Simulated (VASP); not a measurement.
# O (Fm-3m) in VASP: a series of runs, part 2 of 2

VASP 6.6.1. Earlier steps stand in the parts before.

**5. Electric field gradients, r2SCAN**

Input file POSCAR:

```
O
1.0
    0.0000000000      1.5863868670      1.5863868670
    1.5863868670      0.0000000000      1.5863868670
    1.5863868670      1.5863868670      0.0000000000
O
1
Direct
    0.0000000000      0.0000000000      0.0000000000
```

Input file INCAR.step1:

```
SYSTEM = O
PREC = Accurate
ENCUT = 580
ISMEAR = -1
SIGMA = 0.03
LREAL = .False.
LASPH = .True.
NELM = 120
NBANDS = 9
GGA = PE
ALGO = Normal
EDIFF = 1E-5
LWAVE = .True.
LCHARG = .False.
GGA_COMPAT = .False.
```

Input file INCAR.step2:

```
SYSTEM = O
PREC = Accurate
ENCUT = 580
EDIFF = 1E-8
ISMEAR = -1
SIGMA = 0.03
LREAL = .False.
LASPH = .True.
NELM = 120
ALGO = Normal
ISIF = 2
LWAVE = .False.
LCHARG = .False.
METAGGA = R2SCAN
LMIXTAU = .True.
LEFG = .True.
NBANDS = 9
ISTART = 1
GGA_COMPAT = .False.
```

Input file KPOINTS:

```
regular mesh
0
Gamma
  16 16 16
  0 0 0
```

Potentials or basis: VASP PAW PBE potentials, release 64 (O).

Started as:

```
$ cat potpaw_PBE.64/O/POTCAR > POTCAR
$ cp INCAR.step1 INCAR
$ mpirun -np 1 vasp_std > vasp.out
$ cp INCAR.step2 INCAR
$ mpirun -np 1 vasp_std > vasp.out
```

OUTCAR:

```text
SYSTEM = O
   PREC = Accurate
   ENCUT = 580
   EDIFF = 1E-8
   ISMEAR = -1
   LREAL = .False.
   LASPH = .True.
   NELM = 120
   ISIF = 2
   METAGGA = R2SCAN
   ISTART = 1

 ion  position               nearest neighbor table
   1  0.000  0.000  0.000-

  LATTYP: Found a face centered cubic cell.
 ALAT       =     3.1727737340

  Lattice vectors:

 A1 = (   0.0000000000,   1.5863868670,   1.5863868670)
 A2 = (   1.5863868670,   0.0000000000,   1.5863868670)
 A3 = (   1.5863868670,   1.5863868670,   0.0000000000)

Analysis of symmetry for initial positions (statically):
=====================================================================
 Subroutine PRICEL returns:
 Original cell was already a primitive cell.

 Routine SETGRP: Setting up the symmetry group for a
 face centered cubic supercell.

 Subroutine GETGRP returns: Found 48 space group operations
 (whereof 48 operations were pure point group operations)
 out of a pool of 48 trial point group operations.

The static configuration has the point symmetry O_h .

Analysis of symmetry for dynamics (positions and initial velocities):
=====================================================================
 Subroutine PRICEL returns:
 Original cell was already a primitive cell.

 Routine SETGRP: Setting up the symmetry group for a
 face centered cubic supercell.

 Subroutine GETGRP returns: Found 48 space group operations
 (whereof 48 operations were pure point group operations)
 out of a pool of 48 trial point group operations.

The dynamic configuration has the point symmetry O_h .

 Subroutine INISYM returns: Found 48 space group operations
[... 156 lines left out ...]
      5      20.9965      0.00000
      6      37.4980      0.00000
      7      37.4980      0.00000
      8      37.4980      0.00000
      9      42.7147      0.00000
[... 265 lines left out ...]
 k-point    24 :      -0.0625    0.0625    0.0000
  band No.  band energies     occupation
      1     -20.3569      2.00000
      2       2.6870      0.00000
      3       3.2146      0.00000
      4       3.4284      0.00000
      5      21.5609      0.00000
      6      34.5790      0.00000
      7      37.5632      0.00000
      8      37.9686      0.00000
      9      44.9513      0.00000

 [... further k-points ...]

------------------------ aborting loop because EDIFF is reached ----------------------------------------

  FORCE on cell =-STRESS in cart. coord.  units (eV):
  Direction    XX          YY          ZZ          XY          YZ          ZX
  --------------------------------------------------------------------------------------
  -------------------------------------------------------------------------------------
  Total       -0.2903580     -0.2903580     -0.2903580      0.0000000     -0.0000000      0.0000000
  in kB      -58.2622241    -58.2622241    -58.2622241      0.0000000     -0.0000000      0.0000000
  external PRESSURE =     -58.2622241 kB  Pullay stress =       0.0000000 kB

 VOLUME and BASIS-vectors are now :
 -----------------------------------------------------------------------------
  energy-cutoff  :      580.00
  volume of cell :        7.98
      direct lattice vectors                 reciprocal lattice vectors
     0.000000000  1.586386867  1.586386867    -0.315181631  0.315181631  0.315181631
     1.586386867  0.000000000  1.586386867     0.315181631 -0.315181631  0.315181631
     1.586386867  1.586386867  0.000000000     0.315181631  0.315181631 -0.315181631

 POSITION                                       TOTAL-FORCE (eV/Angst)
 -----------------------------------------------------------------------------------
      0.00000      0.00000      0.00000        -0.000000     -0.000000      0.000000
 -----------------------------------------------------------------------------------
    total drift:                               -0.000000     -0.000000      0.000000

  FREE ENERGIE OF THE ION-ELECTRON SYSTEM (eV)
  ---------------------------------------------------
  free  energy   TOTEN  =        -2.9817335209 eV

  energy  without entropy=       -2.9787521862  energy(sigma->0) =       -2.98024285

 Electric field gradients (V/A^2)
---------------------------------------------------------------------
 ion       V_xx      V_yy      V_zz      V_xy      V_xz      V_yz
---------------------------------------------------------------------
   1       0.000    -0.000     0.000    -0.001    -0.001    -0.001
---------------------------------------------------------------------

 Electric field gradients after diagonalization (V/A^2)
 (convention: |V_zz| > |V_xx| > |V_yy|)
----------------------------------------------------------------------
 ion       V_xx      V_yy      V_zz     asymmetry (V_yy - V_xx)/ V_zz
----------------------------------------------------------------------
   1       0.001     0.001    -0.002       0.000
----------------------------------------------------------------------

           NMR quadrupolar parameters

 Cq : quadrupolar parameter    Cq=e*Q*V_zz/h
 eta: asymmetry parameters     (V_yy - V_xx)/ V_zz
 Q  : nuclear electric quadrupole moment in mb (millibarn)
----------------------------------------------------------------------
 ion       Cq(MHz)       eta       Q (mb)
----------------------------------------------------------------------
   1      -0.000       0.000       1.000
----------------------------------------------------------------------
```

OUTCAR.step1:

```text
SYSTEM = O
   PREC = Accurate
   ENCUT = 580
   ISMEAR = -1
   LREAL = .False.
   LASPH = .True.
[... 503 lines left out ...]

 POSITION                                       TOTAL-FORCE (eV/Angst)
 -----------------------------------------------------------------------------------
      0.00000      0.00000      0.00000         0.000000      0.000000      0.000000
 -----------------------------------------------------------------------------------
    total drift:                                0.000000     -0.000000     -0.000000

  FREE ENERGIE OF THE ION-ELECTRON SYSTEM (eV)
  ---------------------------------------------------
  free  energy   TOTEN  =        -2.2899520637 eV

  energy  without entropy=       -2.2868617311  energy(sigma->0) =       -2.28840690
```

It took 24 s on 1 thread of Intel Xeon 6975P-C (Granite Rapids), shared host; peak memory 0.11 GiB.

What came out:

* Free energy: -2.9817 eV
* Pressure: -5.8 GPa
* Band gap on the k mesh: zero (bands 3 and 4 overlap by 3.46 eV)
* Largest electric field gradient by atom: under 0.05 V/Å² on every atom

Levels at points of the mesh, in eV from the Fermi level:
```csv
k point,band 1,band 2,band 3,band 4,band 5,band 6
"(0.00, 0.00, 0.00)",-22.18,1.93,1.93,1.93,19.47,35.97
"(0.50, 0.00, 0.00)",-17.96,-6.82,1.10,1.10,22.91,26.47
"(0.50, 0.50, 0.00)",-16.55,-5.76,-0.77,-0.77,18.10,23.11
```

Caveat: the cell stands under tension; the PAW data sets were made with another functional, which shifts forces and pressure a little.

**6. The runs side by side**

```csv
level,potentials or basis,cell,cutoff (eV),gap on the mesh (eV),pressure (GPa)
LDA,"VASP PAW LDA potentials, release 64 (O)","a = 2.243 Å, angles 60.0°, 1 atom",520,none,-16.6
PBEsol,"VASP PAW PBE potentials, release 64 (O)","a = 2.243 Å, angles 60.0°, 1 atom",520,none,-10.1
PBEsol,"VASP PAW PBE potentials, release 64 (O)","a = 2.213 Å, angles 60.0°, 1 atom",520,none,-4.5
r2SCAN,"VASP PAW PBE potentials, release 64 (O)","a = 2.243 Å, angles 60.0°, 1 atom",580,none,-5.8
```

Alike in all rows: task electric field gradients; no spin polarisation; k mesh 16 × 16 × 16; smearing fermi-dirac 0.03 eV.

Caveats: the cell stands under tension; the PAW data sets were made with another functional, which shifts forces and pressure a little (at least some runs).

Absolute energies hang on the potentials; compare differences alone.
